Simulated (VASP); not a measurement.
# AcBr2 in VASP: a series of runs, part 2 of 2

VASP 6.6.1. The steps go on from the part before.

### Step 5. Single point, PBE

Input file INCAR:

```
SYSTEM = AcBr2
ALGO = Normal
EDIFF = 1E-6
ENCUT = 520
GGA = PE
ISIF = 2
ISMEAR = 0
LASPH = .True.
LCHARG = .False.
LREAL = .False.
LWAVE = .False.
NBANDS = 34
NELM = 100
PREC = Accurate
SIGMA = 0.05
```

Input file KPOINTS:

```
k-points
0
Gamma
  7 7 3
  0 0 0
```

Input file POSCAR:

```
AcBr2
1.0
    4.2362934388     -0.0009477541      0.0031587962
   -4.2379349971      7.3007572773      0.0041079770
    0.0065375659      0.0086831130      8.6197783515
Ac Br
2 4
Direct
    0.0001251203      0.0010823669     -0.0001003039
    0.0000359168      0.5009891115     -0.0001817824
    0.3324759011      0.3342673404      0.2318657513
    0.6676805004      0.1678023185      0.7678586388
    0.3323749432      0.8341694983      0.2318346265
    0.6677965512      0.6679018284      0.7678752372
```

Potentials or basis: VASP PAW PBE potentials, release 64 (Ac, Br).

Command:

```
$ cat potpaw_PBE.64/Ac/POTCAR potpaw_PBE.64/Br/POTCAR > POTCAR
$ mpirun -np 1 vasp_std > vasp.out
```

OUTCAR:

```text
SYSTEM = AcBr2
   EDIFF = 1E-6
   ENCUT = 520
   GGA = PE
   ISIF = 2
   ISMEAR = 0
   LASPH = .True.
   LREAL = .False.
   NELM = 100
   PREC = Accurate

 ion  position               nearest neighbor table
   1  0.000  0.001  1.000-   3 3.15   6 3.15   5 3.16   5 3.16   4 3.16   4 3.16
   2  0.000  0.501  1.000-   4 3.15   5 3.15   6 3.16   6 3.16   3 3.16   3 3.16
   3  0.332  0.334  0.232-   1 3.15   2 3.16   2 3.16
   4  0.668  0.168  0.768-   2 3.15   1 3.16   1 3.16
   5  0.332  0.834  0.232-   2 3.15   1 3.16   1 3.16
   6  0.668  0.668  0.768-   1 3.15   2 3.16   2 3.16

  LATTYP: Found a triclinic cell.
 ALAT       =     8.4383510454
 B/A-ratio  =     2.0109619443
 C/A-ratio  =     0.5020287376
 COS(alpha) =     0.0003785932
 COS(beta)  =     0.5016413076
 COS(gamma) =     0.7453468758

  Lattice vectors:

 A1 = (   4.2346518805,   7.2988617691,   0.0104255694)
 A2 = (   0.0032544493,  14.6083021594,   8.6343118979)
 A3 = (   4.2362934388,  -0.0009477541,   0.0031587962)

Analysis of symmetry for initial positions (statically):
=====================================================================
 Subroutine PRICEL returns:
 Original cell was already a primitive cell.

 Routine SETGRP: Setting up the symmetry group for a
 triclinic supercell.

 Subroutine GETGRP returns: Found  1 space group operations
 (whereof  1 operations were pure point group operations)
 out of a pool of  2 trial point group operations.

The static configuration has the point symmetry C_1 .

Analysis of symmetry for dynamics (positions and initial velocities):
=====================================================================
 Subroutine PRICEL returns:
 Original cell was already a primitive cell.

 Routine SETGRP: Setting up the symmetry group for a
 triclinic supercell.

 Subroutine GETGRP returns: Found  1 space group operations
 (whereof  1 operations were pure point group operations)
 out of a pool of  2 trial point group operations.

The dynamic configuration has the point symmetry C_1 .

 Subroutine INISYM returns: Found  1 space group operations
 (whereof  1 operations are pure point group operations),
 and found     1 'primitive' translations

----------------------------------------------------------------------------------------

                                     Primitive cell

  volume of cell :     266.5588

  direct lattice vectors                    reciprocal lattice vectors
     4.236293439 -0.000947754  0.003158796     0.236086310  0.137043282 -0.000317107
    -4.237934997  7.300757277  0.004107977     0.000030751  0.136990020 -0.000138020
     0.006537566  0.008683113  8.619778352    -0.000086531 -0.000115507  0.116012446

  length of vectors
     4.236294722  8.441632943  8.619785204     0.272979317  0.136990093  0.116012536

  position of ions in fractional coordinates (direct lattice)
     0.000125120  0.001082367  0.999899696
     0.000035917  0.500989111  0.999818218
     0.332475901  0.334267340  0.231865751
     0.667680500  0.167802319  0.767858639
     0.332374943  0.834169498  0.231834627
     0.667796551  0.667901828  0.767875237

[... 32 lines left out ...]

 Found     74 irreducible k-points:

 Following reciprocal coordinates:
            Coordinates               Weight
  0.000000  0.000000  0.000000      1.000000
  0.142857 -0.000000 -0.000000      2.000000
  0.285714 -0.000000 -0.000000      2.000000
  0.428571 -0.000000 -0.000000      2.000000
  0.000000  0.142857 -0.000000      2.000000
  0.142857  0.142857  0.000000      2.000000
[... 16 lines left out ...]
 -0.428571  0.428571 -0.000000      2.000000
 -0.285714  0.428571 -0.000000      2.000000
 [... further k-points ...]
   k-points           NKPTS =     74   k-points in BZ     NKDIM =     74   number of bands    NBANDS=     34
   number of dos      NEDOS =    301   number of ions     NIONS =      6
   total plane-waves  NPLWV = 131072
   dimension x,y,z NGX =    32 NGY =   64 NGZ =   64
   dimension x,y,z NGXF=    64 NGYF=  128 NGZF=  128
   ions per type =               2   4
   NGX,Y,Z   is equivalent  to a cutoff of  12.56, 12.60, 12.34 a.u.
   NGXF,Y,Z  is equivalent  to a cutoff of  25.12, 25.21, 24.69 a.u.
 SYSTEM =  AcBr2
   PREC   = accura    normal or accurate (medium, high low for compatibility)
   ISTART =      0    job   : 0-new  1-cont  2-samecut
   ICHARG =      2    charge: 1-file 2-atom 10-const
   ISPIN  =      1    spin polarized calculation?
   LNONCOLLINEAR =      F non collinear calculations
   LSORBIT =      F    spin-orbit coupling
   LASPH  =      T    aspherical Exc in radial PAW
   ENCUT  =  520.0 eV  38.22 Ry    6.18 a.u.   7.88 15.70 16.03*2*pi/ulx,y,z
   NELM   =    100;   NELMIN=  2; NELMDL= -5     # of ELM steps
   EDIFF  = 0.1E-05   stopping-criterion for ELM
   LREAL  =      F    real-space projection
   EDIFFG = 0.1E-04   stopping-criterion for IOM
   NSW    =      0    number of steps for IOM
   IBRION =     -1    ionic relax: 0-MD 1-quasi-New 2-CG
   NFREE  =      0    steps in history (QN), initial steepest desc. (CG)
   ISIF   =      2    stress and relaxation
   ISYM   =      2    0-nonsym 1-usesym 2-fastsym
   POTIM  = 0.5000    time-step for ionic-motion
   TEBEG  =    0.0;   TEEND  =   0.0 temperature during run
   PSTRESS=    0.0 pullay stress
   NELECT =      50.0000    total number of electrons
   NUPDOWN=      -1.0000    fix difference up-down
   EMIN   =  10.00;   EMAX   =-10.00  energy-range for DOS
   EFERMI =   0.00;   METHOD = LEGACY
   ISMEAR =     0;   SIGMA  =   0.05  broadening in eV -4-tet -1-fermi 0-gaus
   EFERMI_NEDOS =   21; number of points for ismear=-14 and -15
   IALGO  =     38    algorithm
   IMIX   =      4    mixing-type and parameters
     AMIX     =   0.40;   BMIX     =  1.00
     AMIX_MAG =   1.60;   BMIX_MAG =  1.00
  volume/ion in A,a.u.               =      44.43       299.80
  Fermi-wavevector in a.u.,A,eV,Ry     =   0.937131  1.770922 11.948845  0.878215
  Thomas-Fermi vector in A             =   2.064211
   LORBIT       =      0    0 simple, 1 ext, 2 COOP (PROOUT), +10 PAW based schemes
   GGA     = PE    functional components
   LHFCALC =     F    Hartree Fock is set to
   AEXX    =    0.0000 exact exchange contribution
   IVDW    =     0    specifies the selected vdW correction
   LEPSILON=     F    determine dielectric tensor
   LRPA    =     F    only Hartree local field effects (RPA)
 non-spin polarized calculation
 Gauss-broadening in eV      SIGMA  =   0.05
  energy-cutoff  :      520.00
  volume of cell :      266.56
 maximum number of plane-waves:      7200
   NGX = 15   NGY = 31   NGZ = 33

 number of electron      50.0000000 magnetization

 Free energy of the ion-electron system (eV)
  ---------------------------------------------------
  ext. energy  EPLUGINS =         0.00000000
  ---------------------------------------------------
  free energy    TOTEN  =       -24.80074751 eV

  energy without entropy =      -24.79677858  energy(sigma->0) =      -24.79876305

 E-fermi :   2.9959     XC(G=0):  -7.3516

 val. band max:        2.9688198373   @ k =   0.0000   0.1429  -0.0000
 cond. band min:       3.0312062989   @ k =   0.2857  -0.4286   0.3333
 fundamental gap:      0.0623864616
 Fermi energy:         2.9959115689

 k-point     1 :       0.0000    0.0000    0.0000
  band No.  band energies     occupation
      1     -33.3499      2.00000
      2     -33.3168      2.00000
      3     -14.4885      2.00000
      4     -14.4533      2.00000
      5     -13.6192      2.00000
      6     -13.4942      2.00000
[... 877 lines left out ...]
     33       6.3782      0.00000
     34       6.5060      0.00000

 [... further k-points ...]

------------------------ aborting loop because EDIFF is reached ----------------------------------------

  FORCE on cell =-STRESS in cart. coord.  units (eV):
  Direction    XX          YY          ZZ          XY          YZ          ZX
  --------------------------------------------------------------------------------------
  -------------------------------------------------------------------------------------
  Total       -0.1712291     -0.1658065     -0.1564266      0.0034253      0.0041845     -0.0003747
  in kB       -1.0291892     -0.9965962     -0.9402174      0.0205879      0.0251515     -0.0022520
  external PRESSURE =      -0.9886676 kB  Pullay stress =       0.0000000 kB

 VOLUME and BASIS-vectors are now :
 -----------------------------------------------------------------------------
  energy-cutoff  :      520.00
  volume of cell :      266.56
      direct lattice vectors                 reciprocal lattice vectors
     4.236293439 -0.000947754  0.003158796     0.236086310  0.137043282 -0.000317107
    -4.237934997  7.300757277  0.004107977     0.000030751  0.136990020 -0.000138020
     0.006537566  0.008683113  8.619778352    -0.000086531 -0.000115507  0.116012446

 POSITION                                       TOTAL-FORCE (eV/Angst)
 -----------------------------------------------------------------------------------
      0.00248      0.01658      8.61892         0.000061     -0.000396     -0.000684
     -2.11647      3.66628      8.62027         0.000099      0.000281      0.000619
     -0.00662      2.44210      2.00105        -0.000055      0.000332     -0.002062
      2.12238      1.23112      6.62157         0.000046     -0.000298      0.001869
     -2.12560      6.09177      2.00284        -0.000048      0.000491     -0.001836
      0.00348      4.88222      6.62377        -0.000103     -0.000409      0.002094
 -----------------------------------------------------------------------------------
    total drift:                               -0.000142      0.000182      0.000047

  FREE ENERGIE OF THE ION-ELECTRON SYSTEM (eV)
  ---------------------------------------------------
  free  energy   TOTEN  =       -24.8007475128 eV

  energy  without entropy=      -24.7967785844  energy(sigma->0) =      -24.79876305
```

OSZICAR:

```text
N       E                     dE             d eps       ncg     rms          rms(c)
DAV:   1     0.565193861926E+03    0.56519E+03   -0.18409E+04  5032   0.124E+03
DAV:   2     0.603593464209E+02   -0.50483E+03   -0.49717E+03  6696   0.313E+02
DAV:   3    -0.208068578292E+02   -0.81166E+02   -0.79905E+02  8276   0.124E+02
DAV:   4    -0.248991352782E+02   -0.40923E+01   -0.40597E+01  7840   0.312E+01
DAV:   5    -0.251068419774E+02   -0.20771E+00   -0.20743E+00  8870   0.641E+00    0.177E+01
DAV:   6    -0.248477254733E+02    0.25912E+00   -0.53840E-01  7296   0.311E+00    0.108E+01
DAV:   7    -0.248022638356E+02    0.45462E-01   -0.68384E-01  6472   0.335E+00    0.875E-01
DAV:   8    -0.248001292978E+02    0.21345E-02   -0.83299E-02  7128   0.154E+00    0.498E-01
DAV:   9    -0.248006422052E+02   -0.51291E-03   -0.64437E-03  8800   0.373E-01    0.194E-01
DAV:  10    -0.248006891502E+02   -0.46945E-04   -0.10954E-03  7496   0.180E-01    0.597E-02
DAV:  11    -0.248007473921E+02   -0.58242E-04   -0.41401E-04  6568   0.984E-02    0.635E-02
DAV:  12    -0.248007502076E+02   -0.28155E-05   -0.68046E-05  7128   0.426E-02    0.143E-02
DAV:  13    -0.248007471006E+02    0.31070E-05   -0.24494E-05  6504   0.209E-02    0.709E-03
DAV:  14    -0.248007475128E+02   -0.41224E-06   -0.15931E-06  4784   0.862E-03
   1 F= -.24800748E+02 E0= -.24798763E+02  d E =-.396893E-02
```

stdout:

```text
POSCAR found type information on POSCAR AcBr
 POSCAR found :  2 types and       6 ions
 scaLAPACK will be used
 LDA part: xc-table for (Slater+PW92), standard interpolation
 POSCAR, INCAR and KPOINTS ok, starting setup
 FFT: planning ... GRIDC
 FFT: planning ... GRID_SOFT
 FFT: planning ... GRID
 WAVECAR not read
 entering main loop
```

It took 12 min on 1 thread of Intel Xeon Platinum 8488C (Sapphire Rapids), shared host; peak memory 0.77 GiB.

What came out:

```yaml
Free_energy: -24.8007 eV
Pressure: -0.1 GPa
Band_gap_on_the_k_mesh: zero (bands 25 and 26 overlap by 0.85 eV)
```

Forces on the atoms (eV/Å):
```
Ac   0.000  0.000 -0.001
Ac   0.000  0.000  0.001
Br   0.000  0.000 -0.002
Br   0.000  0.000  0.002
Br   0.000  0.000 -0.002
Br   0.000  0.000  0.002
```

Caveat: spin-orbit coupling is left out, which moves the levels of the heavy elements.

### Step 6. Summary

| task | cell | k mesh | cutoff (eV) | gap on the mesh (eV) | pressure (GPa) | largest force (eV/Å) |
| --- | --- | --- | --- | --- | --- | --- |
| single point | a = 4.205, b = 4.205, c = 8.703 Å, angles 90.0, 90.0, 120.0°, 3 atoms, atomic positions A | 10 × 10 × 4 | 520 | none | -0.1 | - |
| relaxation of shape and atoms at fixed volume | relaxed from a = 4.237, b = 4.237, c = 8.573 Å, angles 90.0, 90.0, 120.0°, 3 atoms, atomic positions B | 10 × 10 × 4 | 600 | none | -0.1 | 0.01 |
| single point | a = 4.570, b = 4.570, c = 7.372 Å, angles 90.0, 90.0, 120.0°, 3 atoms, atomic positions C | 6 × 6 × 4 | 520 | none | -2.3 | 0.21 |
| single point | a = 4.236, b = 8.442, c = 8.620 Å, angles 89.9, 89.9, 120.1°, 6 atoms, atomic positions D | 7 × 7 × 3 | 520 | none | -0.1 | - |

Alike in all rows: level PBE; potentials or basis VASP PAW PBE potentials, release 64 (Ac, Br); no spin polarisation; smearing gaussian 0.05 eV.

Caveats: spin-orbit coupling is left out, which moves the levels of the heavy elements; this functional lacks dispersion, which binds layers or chains, so the pressure and a relaxed spacing across them are unreliable (at least some runs); an odd number of electrons without spin polarisation forces a metal (at least some runs); a magnetic or distorted state may lie lower (at least some runs).

Total energies depend on the potentials used, so only differences within one code and one set of settings carry meaning.

The gap in the log of VASP goes by the Fermi energy; the results here count the filled bands.